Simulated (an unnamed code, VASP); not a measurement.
## One calculation of ZnCu, two programs

```
Zn Cu
1.0
     2.92142   -0.18636   -0.18636
    -0.18636    2.92142   -0.18636
    -0.18636   -0.18636    2.92142
Zn Cu
1 1
Direct
  0.50000 0.50000 0.50000
  0.00000 0.00000 0.00000
```

Alike in both runs: task single point; functional PBE; k mesh 16 × 16 × 16; occupations gaussian, width 0.15 eV; no spin polarisation.

|  | VASP | unnamed code |
| --- | --- | --- |
| version | VASP 6.6.1 | unnamed code |
| potentials or method | VASP PAW PBE potentials, release 64 (Zn, Cu) | scalar-relativistic, plane waves, PAW |
| plane-wave cutoff (eV) | 520 | 520 |
| valence electrons in the cell | 23 | 31 |

|  | VASP | unnamed code | unnamed code less VASP |
| --- | --- | --- | --- |
| gap on the k mesh at the Fermi level (eV) | none | none | - |
| pressure (GPa) | 17.8 | 16.8 | -1.03 |
| traceless stress, the component that is largest in VASP (GPa) | 21.93 | 21.70 | -0.224 |

A gap of «none» marks a metal or a gap that the smearing closes. VASP's potentials hold 23 valence electrons a cell and the unnamed code's 31, so a difference there can come from the potentials and not from the codes.

Run times:

|  | VASP | unnamed code |
| --- | --- | --- |
| wall time | not given | 16 s |
| run on | 1 core | 1 thread |
| processor | Intel Xeon 6975P-C (Granite Rapids) | Arm Neoverse V1 |
| launch command | `mpirun -np 1 vasp_std > vasp.out` | `dft run input.yaml --threads 1 --pin off --max-ram 2048MiB --backend cpu --events-out ev --progress --plain --runs-dir out` |

Each run was timed once on a host shared with other jobs, which can slow it. A time includes anything else that the run computed. The unnamed code was a development build.
